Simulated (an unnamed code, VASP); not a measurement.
# Ca2SeO: VASP beside the unnamed code

File POSCAR:

```
Ca2SeO
1.0
    3.8187946217      0.0000000000      0.0000000000
    0.0000000000      3.8828618421      0.0000000000
    0.0000000000      0.0000000000      5.4944501835
O Ca Se
1 2 1
Direct
    0.0000000000      0.0000000000      0.0000000000
    0.0000000000      0.0000000000      0.5000000000
    0.5000000000      0.5000000000      0.0000000000
    0.5000000000      0.5000000000      0.5000000000
```

File INCAR.step1:

```
ALGO = Normal ; EDIFF = 1E-4
ENCUT = 520 ; GGA = PE
ISMEAR = 0 ; LASPH = T
LCHARG = F ; LREAL = F
LWAVE = T ; NBANDS = 24
NELM = 80 ; PREC = Accurate
SIGMA = 0.01
```

The input INCAR.step2:

```
ALGO = Normal ; EDIFF = 1E-6
ENCUT = 520 ; ISIF = 2
ISMEAR = 0 ; ISTART = 1
LASPH = T ; LCHARG = T
LELF = T ; LMIXTAU = T
LREAL = F ; LVHAR = T
LWAVE = F ; METAGGA = R2SCAN
NBANDS = 24 ; NELM = 80
PREC = Accurate ; SIGMA = 0.01
```

KPOINTS

```
k-points
0
Gamma
  6 6 6
```

Input for the unnamed code:

```yaml
crystal:
  lattice:
    - [3.8187946217, 0.0, 0.0]
    - [0.0, 3.8828618421, 0.0]
    - [0.0, 0.0, 5.4944501835]
  atoms:
    - { symbol: O, position: [0.0, 0.0, 0.0] }
    - { symbol: Ca, position: [0.0, 0.0, 0.5] }
    - { symbol: Se, position: [0.5, 0.5, 0.5] }
    - { symbol: Ca, position: [0.5, 0.5, 0.0] }
kpoints:
  mp_grid: { grid: [6, 6, 6] }
  band_path:
    path:
      - [0.0, 0.0, 0.0]
      - [0.0, 0.5, 0.0]
      - [0.5, 0.5, 0.0]
      - [0.0, 0.0, 0.5]
      - [0.0, 0.5, 0.5]
      - [0.5, 0.5, 0.5]
    npoints: 1
hamiltonian:
  xc: r2scan
scf:
  occupations: { method: fixed }
  n_extra_bands: 5
output:
  forces: true
  stress: true
  eigenvalues: true
```

Change from the starting cell: uniaxial_x strain -1.7%.

Alike in both runs: task single point; functional r2SCAN; k mesh 6 × 6 × 6; no spin polarisation.

|  | VASP | unnamed code |
| --- | --- | --- |
| version | VASP 6.6.1 | unnamed code |
| potentials or method | VASP PAW PBE potentials, release 64 (O, Ca_sv, Se) | plane waves, PAW |
| plane-wave cutoff (eV) | 520 | 500 |
| occupations | gaussian, width 0.01 eV | fixed |
| valence electrons in the cell | 32 | 42 |

The unnamed code gave:

* gap on the k mesh at the Fermi level (eV): 2.45
* pressure (GPa): 1.1

Estimate VASP's values.

gap on the k mesh at the Fermi level (eV): 2.45; pressure (GPa): 1.5.

VASP's potentials were made for PBE, not for r2SCAN. VASP's potentials hold 32 valence electrons a cell and the unnamed code's 42, so a difference there can come from the potentials and not from the codes.

How long it took:

- unnamed code: 12 s of wall time on 4 threads of an Arm Neoverse N1, started by `dft run input.yaml --threads 4 --pin off --max-ram 3686MiB --backend cpu --events-out ev --progress --plain --runs-dir out`.

Each time is that of a single run on a host shared with other jobs, which can slow it. A run may also have computed things that aren't shown. The unnamed code was a development build. These times show the scale of the cost.
